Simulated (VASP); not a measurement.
# ZrB2 (r.bs) (P6/mmm) in VASP: relaxation of cell and atoms with r2SCAN

Aim: the relaxation of cell and atoms of ZrB2 (r.bs) with r2SCAN.

Everything below comes from runs of VASP 6.6.1. Logs are shortened: lines on timing, memory, paths and dates and some standing lists are left out, and cuts for length are marked.

## 1. The cell of the first run

Symmetry: P6/mmm, No. 191, hexagonal system. The conventional cell has a = 3.160 Å, b = 3.160 Å, c = 3.520 Å, α = 90.00°, β = 90.00°, γ = 120.00°. Within 3.3 Å of Zr (site symmetry 6/mmm) lie 12 B at 2.53 Å and 6 Zr at 3.16 Å. B (site symmetry -6m2) has 3 B at 1.82 Å within 2.4 Å.

## 2. Relaxation of cell and atoms, r2SCAN

Input file POSCAR:

```
ZrB2
1.0
    3.1600000000      0.0000000000      0.0000000000
   -1.5800000000      2.7366403000      0.0000000000
    0.0000000000      0.0000000000      3.5200000000
Zr B
1 2
Direct
    0.0000000000      0.0000000000      0.0000000000
    0.3333333000      0.6666667000      0.5000000000
    0.6666667000      0.3333333000      0.5000000000
```

Input file INCAR.step1:

```
SYSTEM = ZrB2
ALGO     = Normal         ! electronic algorithm
EDIFF    = 1E-5           ! SCF threshold, eV
EDIFFG   = -0.005         ! ionic threshold
ENCUT    = 550            ! plane-wave cutoff, eV
GGA      = PE             ! functional
GGA_COMPAT= .FALSE.      
IBRION   = 2              ! ionic algorithm
ISIF     = 3              ! what is computed and relaxed
ISMEAR   = 0              ! smearing method
LASPH    = .TRUE.         ! aspherical terms in the spheres
LCHARG   = .FALSE.        ! write CHGCAR
LREAL    = .FALSE.        ! projectors in reciprocal space
LWAVE    = .TRUE.         ! write WAVECAR
NELM     = 120            ! most SCF steps
NELMIN   = 4            
NSW      = 100            ! ionic steps
PREC     = Accurate       ! precision mode
SIGMA    = 0.1            ! smearing width, eV
```

Input file INCAR.step2:

```
SYSTEM = ZrB2
ALGO     = Normal         ! electronic algorithm
EDIFF    = 1E-7           ! SCF threshold, eV
EDIFFG   = -0.002         ! ionic threshold
ENCUT    = 550            ! plane-wave cutoff, eV
GGA_COMPAT= .FALSE.      
IBRION   = 2              ! ionic algorithm
ISIF     = 3              ! what is computed and relaxed
ISMEAR   = 0              ! smearing method
ISTART   = 1            
LASPH    = .TRUE.         ! aspherical terms in the spheres
LCHARG   = .FALSE.        ! write CHGCAR
LMIXTAU  = .TRUE.       
LREAL    = .FALSE.        ! projectors in reciprocal space
LWAVE    = .FALSE.        ! write WAVECAR
METAGGA  = R2SCAN         ! meta-GGA
NELM     = 120            ! most SCF steps
NELMIN   = 4            
NSW      = 100            ! ionic steps
PREC     = Accurate       ! precision mode
SIGMA    = 0.1            ! smearing width, eV
```

Input file KPOINTS:

```
k-points
0
G
  15 15 12
  0 0 0
```

Potentials or basis: VASP PAW PBE potentials, release 64 (Zr_sv, B).

The run is started by

```bash
$ cat potpaw_PBE.64/Zr_sv/POTCAR potpaw_PBE.64/B/POTCAR > POTCAR
$ cp INCAR.step1 INCAR
$ mpirun -np 1 vasp_std > vasp.out
$ cp INCAR.step2 INCAR
$ mpirun -np 1 vasp_std > vasp.out
```

OUTCAR:

```text
SYSTEM = ZrB2
   EDIFF = 1E-7
   EDIFFG = -0.002
   ENCUT = 550
   IBRION = 2
   ISIF = 3
   ISMEAR = 0
   ISTART = 1
   LASPH = .TRUE.
   LREAL = .FALSE.
   METAGGA = R2SCAN
   NELM = 120
   NELMIN = 4
   NSW = 100
   PREC = Accurate

 ion  position               nearest neighbor table
   1  0.000  0.000  0.000-   2 2.53   3 2.53   2 2.53   3 2.53   3 2.53   3 2.53   2 2.53   2 2.53
                             3 2.53   3 2.53   2 2.53   2 2.53
   2  0.333  0.667  0.500-   3 1.82   3 1.82   3 1.82   1 2.53   1 2.53   1 2.53   1 2.53   1 2.53
                             1 2.53
   3  0.667  0.333  0.500-   2 1.82   2 1.82   2 1.82   1 2.53   1 2.53   1 2.53   1 2.53   1 2.53
                             1 2.53

  LATTYP: Found a hexagonal cell.
 ALAT       =     3.1600000000
 C/A-ratio  =     1.1139240506

  Lattice vectors:

 A1 = (   3.1600000000,   0.0000000000,   0.0000000000)
 A2 = (  -1.5800000000,   2.7366403000,   0.0000000000)
 A3 = (   0.0000000000,   0.0000000000,   3.5200000000)

Analysis of symmetry for initial positions (statically):
=====================================================================
 Subroutine PRICEL returns:
 Original cell was already a primitive cell.

 Routine SETGRP: Setting up the symmetry group for a
 hexagonal supercell.

 Subroutine GETGRP returns: Found 24 space group operations
 (whereof 24 operations were pure point group operations)
 out of a pool of 24 trial point group operations.

The static configuration has the point symmetry D_6h.

Analysis of symmetry for dynamics (positions and initial velocities):
=====================================================================
 Subroutine PRICEL returns:
 Original cell was already a primitive cell.

 Routine SETGRP: Setting up the symmetry group for a
 hexagonal supercell.

 Subroutine GETGRP returns: Found 24 space group operations
 (whereof 24 operations were pure point group operations)
 out of a pool of 24 trial point group operations.

The dynamic configuration has the point symmetry D_6h.

 Subroutine INISYM returns: Found 24 space group operations
 (whereof 24 operations are pure point group operations),
 and found     1 'primitive' translations

----------------------------------------------------------------------------------------

                                     Primitive cell

  volume of cell :      30.4402

  direct lattice vectors                    reciprocal lattice vectors
     3.160000000  0.000000000  0.000000000     0.316455696  0.182705780  0.000000000
    -1.580000000  2.736640300  0.000000000     0.000000000  0.365411560  0.000000000
     0.000000000  0.000000000  3.520000000     0.000000000  0.000000000  0.284090909

  length of vectors
     3.160000000  3.160000021  3.520000000     0.365411562  0.365411560  0.284090909

  position of ions in fractional coordinates (direct lattice)
     0.000000000  0.000000000  0.000000000
     0.333333300  0.666666700  0.500000000
     0.666666700  0.333333300  0.500000000

  ion indices of the primitive-cell ions
   primitive index   ion index
                 1           1
                 2           2
                 3           3

----------------------------------------------------------------------------------------

 KPOINTS: k-points

Automatic generation of k-mesh.
 Grid dimensions read from file:
 generate k-points for:   15   15   12

 Generating k-lattice:

  Cartesian coordinates                     Fractional coordinates (reciprocal lattice)
     0.021097046  0.012180385  0.000000000     0.066666667  0.000000000  0.000000000
     0.000000000  0.024360771  0.000000000     0.000000000  0.066666667  0.000000000
     0.000000000  0.000000000  0.023674242     0.000000000  0.000000000  0.083333333

  Length of vectors
     0.024360771  0.024360771  0.023674242

  Shift w.r.t. Gamma in fractional coordinates (k-lattice)
     0.000000000  0.000000000  0.000000000

 Subroutine IBZKPT returns following result:
 ===========================================

 Found    189 irreducible k-points:

 Following reciprocal coordinates:
            Coordinates               Weight
  0.000000  0.000000  0.000000      1.000000
  0.066667  0.000000  0.000000      6.000000
  0.133333  0.000000  0.000000      6.000000
  0.200000  0.000000  0.000000      6.000000
  0.266667  0.000000  0.000000      6.000000
  0.333333  0.000000  0.000000      6.000000
[... 16 lines left out ...]
  0.333333  0.200000  0.000000     12.000000
  0.400000  0.200000  0.000000      6.000000
 [... further k-points ...]
   k-points           NKPTS =    189   k-points in BZ     NKDIM =    189   number of bands    NBANDS=     13
   number of dos      NEDOS =    301   number of ions     NIONS =      3
   total plane-waves  NPLWV =  16128
   dimension x,y,z NGX =    24 NGY =   24 NGZ =   28
   dimension x,y,z NGXF=    48 NGYF=   48 NGZF=   56
   ions per type =               1   2
   NGX,Y,Z   is equivalent  to a cutoff of  12.63, 12.63, 13.22 a.u.
   NGXF,Y,Z  is equivalent  to a cutoff of  25.25, 25.25, 26.45 a.u.
 SYSTEM =  ZrB2
   PREC   = accura    normal or accurate (medium, high low for compatibility)
   ISTART =      1    job   : 0-new  1-cont  2-samecut
   ICHARG =      0    charge: 1-file 2-atom 10-const
   ISPIN  =      1    spin polarized calculation?
   LNONCOLLINEAR =      F non collinear calculations
   LSORBIT =      F    spin-orbit coupling
   LASPH  =      T    aspherical Exc in radial PAW
   ENCUT  =  550.0 eV  40.42 Ry    6.36 a.u.   6.04  6.04  6.73*2*pi/ulx,y,z
   NELM   =    120;   NELMIN=  4; NELMDL=  0     # of ELM steps
   EDIFF  = 0.1E-06   stopping-criterion for ELM
   LREAL  =      F    real-space projection
   EDIFFG = -.2E-02   stopping-criterion for IOM
   NSW    =    100    number of steps for IOM
   IBRION =      2    ionic relax: 0-MD 1-quasi-New 2-CG
   NFREE  =      1    steps in history (QN), initial steepest desc. (CG)
   ISIF   =      3    stress and relaxation
   ISYM   =      2    0-nonsym 1-usesym 2-fastsym
   POTIM  = 0.5000    time-step for ionic-motion
   TEBEG  =    0.0;   TEEND  =   0.0 temperature during run
   PSTRESS=    0.0 pullay stress
   NELECT =      18.0000    total number of electrons
   NUPDOWN=      -1.0000    fix difference up-down
   EMIN   =  10.00;   EMAX   =-10.00  energy-range for DOS
   EFERMI =   0.00;   METHOD = LEGACY
   ISMEAR =     0;   SIGMA  =   0.10  broadening in eV -4-tet -1-fermi 0-gaus
   EFERMI_NEDOS =   21; number of points for ismear=-14 and -15
   IALGO  =     38    algorithm
   IMIX   =      4    mixing-type and parameters
     AMIX     =   0.40;   BMIX     =  1.00
     AMIX_MAG =   1.60;   BMIX_MAG =  1.00
  volume/ion in A,a.u.               =      10.15        68.47
  Fermi-wavevector in a.u.,A,eV,Ry     =   1.374094  2.596662 25.689635  1.888135
  Thomas-Fermi vector in A             =   2.499552
   LORBIT       =      0    0 simple, 1 ext, 2 COOP (PROOUT), +10 PAW based schemes
   METAGGA = R2SCAN    functional components
   LHFCALC =     F    Hartree Fock is set to
   AEXX    =    0.0000 exact exchange contribution
   IVDW    =     0    specifies the selected vdW correction
   LEPSILON=     F    determine dielectric tensor
   LRPA    =     F    only Hartree local field effects (RPA)
 conjugate gradient relaxation of ions
 non-spin polarized calculation
 Gauss-broadening in eV      SIGMA  =   0.10
  energy-cutoff  :      550.00
  volume of cell :       30.44
 maximum number of plane-waves:       918
   NGX = 13   NGY = 13   NGZ = 13

--------------------------------------- Ionic step        1  -------------------------------------------

 number of electron      18.0000000 magnetization

 Free energy of the ion-electron system (eV)
  ---------------------------------------------------
  ext. energy  EPLUGINS =         0.00000000
  ---------------------------------------------------
  free energy    TOTEN  =       -40.63267879 eV

  energy without entropy =      -40.63167427  energy(sigma->0) =      -40.63217653

------------------------ aborting loop because EDIFF is reached ----------------------------------------

  FORCE on cell =-STRESS in cart. coord.  units (eV):
  Direction    XX          YY          ZZ          XY          YZ          ZX
  --------------------------------------------------------------------------------------
  -------------------------------------------------------------------------------------
  Total        0.5084333      0.5084333      0.8965573      0.0000000      0.0000000      0.0000000
  in kB       26.7606795     26.7606800     47.1890439      0.0000000      0.0000000      0.0000000
  external PRESSURE =      33.5701345 kB  Pullay stress =       0.0000000 kB
[... 96 lines left out ...]
  energy  without entropy=      -40.6365810724  energy(sigma->0) =      -40.63708156

--------------------------------------- Ionic step        4  -------------------------------------------

 number of electron      18.0000000 magnetization

 Free energy of the ion-electron system (eV)
  ---------------------------------------------------
  ext. energy  EPLUGINS =         0.00000000
  ---------------------------------------------------
  free energy    TOTEN  =       -40.63791523 eV

  energy without entropy =      -40.63693212  energy(sigma->0) =      -40.63742368

 E-fermi :  10.6015     XC(G=0): -13.3534

 val. band max:       10.5989555642   @ k =   0.0667   0.0667   0.4167
 cond. band min:      10.6495424274   @ k =   0.1333   0.1333   0.2500
 fundamental gap:      0.0505868632
 Fermi energy:        10.6014953958

 k-point     1 :       0.0000    0.0000    0.0000
  band No.  band energies     occupation
      1     -39.8274      2.00000
      2     -17.3242      2.00000
      3     -16.7422      2.00000
      4     -16.7422      2.00000
      5      -3.0271      2.00000
      6       7.8680      2.00000
      7       7.8680      2.00000
      8       7.9175      2.00000
      9       7.9394      2.00000
     10      14.2003      0.00000
     11      14.2003      0.00000
     12      14.9658      0.00000
     13      14.9658      0.00000
[... 353 lines left out ...]
 k-point    24 :       0.4000    0.2000    0.0000
  band No.  band energies     occupation
      1     -39.6920      2.00000
      2     -17.6132      2.00000
      3     -17.1891      2.00000
      4     -17.1228      2.00000
      5       1.6576      2.00000
      6       1.7007      2.00000
      7       4.7285      2.00000
      8       6.9920      2.00000
      9       9.5047      2.00000
     10      10.3578      1.99943
     11      13.4281      0.00000
     12      14.9892      0.00000
     13      17.2671      0.00000

 [... further k-points ...]
[... 5 lines left out ...]
  --------------------------------------------------------------------------------------
  -------------------------------------------------------------------------------------
  Total       -0.0001050     -0.0001050     -0.0003075      0.0000000      0.0000000      0.0000000
  in kB       -0.0054515     -0.0054515     -0.0159636      0.0000000      0.0000000      0.0000000
  external PRESSURE =      -0.0089555 kB  Pullay stress =       0.0000000 kB
[... 18 lines left out ...]
  FREE ENERGIE OF THE ION-ELECTRON SYSTEM (eV)
  ---------------------------------------------------
  free  energy   TOTEN  =       -40.6379152342 eV

  energy  without entropy=      -40.6369321207  energy(sigma->0) =      -40.63742368

 reached required accuracy - stopping structural energy minimisation
```

Wall time 21 min (1 thread of AMD EPYC 9R45 (Zen 5), shared host); peak memory 0.19 GiB.

Results:

```yaml
Free_energy: -40.6379 eV
Relaxed_volume: 10.29 Å³/atom
Relaxed_cell: a = 3.167 Å, b = 3.167 Å, c = 3.552 Å, α = 90.00°, β = 90.00°, γ = 120.00°
Space_group_after_relaxing_to_0.05_Å: P6/mmm (No. 191)
Energy_gained_by_relaxing: 1.7 meV/atom
Ionic_steps: 4
Pressure_after_relaxing: 0.0 GPa
Band_gap_on_the_k_mesh: zero (band 9 reaches 11.47 eV, above the bottom of band 10 at 10.35 eV)
```

Step by step:
| step | energy change (eV) | largest force (eV/Å) | pressure (GPa) | volume (Å³) |
| --- | --- | --- | --- | --- |
| 1 | 0.0000 | 0.0000 | 3.36 | 30.44 |
| 2 | 0.0014 | 0.0000 | -3.96 | 31.39 |
| 3 | -0.0049 | 0.0000 | -0.18 | 30.88 |
| 4 | -0.0052 | 0.0000 | 0.00 | 30.86 |

Final structure:
```
CELL_PARAMETERS angstrom
3.16744 0.00000 0.00000
-1.58372 2.74308 0.00000
0.00000 0.00000 3.55222
ATOMIC_POSITIONS crystal
Zr 0.00000 0.00000 0.00000
B 0.33333 0.66667 0.50000
B 0.66667 0.33333 0.50000
```

Caveat: the PAW data sets were made with another functional, which shifts forces and pressure a little.
